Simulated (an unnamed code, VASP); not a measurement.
**Two plane-wave programs on CuAu3**

```
Cu Au
1.0
     4.03237    0.00000    0.00000
     0.00000    4.03237    0.00000
     0.00000    0.00000    4.03237
Cu Au
1 3
Cartesian
  0.0000 0.0000 0.0000
  0.0000 2.0162 2.0162
  2.0162 0.0000 2.0162
  2.0162 2.0162 0.0000
```

Change from the starting cell: volume scaled by 1.04, PAW files.

Alike in both runs: task electric field gradients; functional LDA; k mesh 9 × 9 × 9; occupations fermi-dirac, width 0.05 eV; no spin polarisation.

```csv
,VASP,unnamed code
version,VASP 6.6.1,unnamed code
potentials or method,"VASP PAW LDA potentials, release 64 (Cu_sv_GW, Au_sv_GW)","PAW with the unnamed code's default frozen-core files, scalar-relativistic"
plane-wave cutoff (eV),610,420
valence electrons in the cell,76,76
```

```csv
,VASP,unnamed code,unnamed code less VASP
size of Vzz on the site where it differs most (V/Å²),53.8,43.7,-10.03
```

LDA's correlation is that of Perdew and Zunger in VASP and of Perdew and Wang (1992) in the unnamed code.

Neither program's run includes spin-orbit coupling.

Time and hardware:

|  | VASP | unnamed code |
| --- | --- | --- |
| wall time | not given | 5.1 s |
| run on | 1 core | 1 thread |
| processor | Intel Xeon Platinum 8488C (Sapphire Rapids) | Intel Xeon Platinum 8488C (Sapphire Rapids) |
| launch command | `mpirun -np 1 vasp_std > vasp.out` | `dft run input.yaml --threads 1 --pin off --max-ram 4096MiB --backend cpu --events-out ev --progress --plain --runs-dir out` |

Each time is that of a single run on a shared host, so it is rough. A run may also have computed things that aren't shown. The unnamed code was a development build. These times show the scale of the cost.
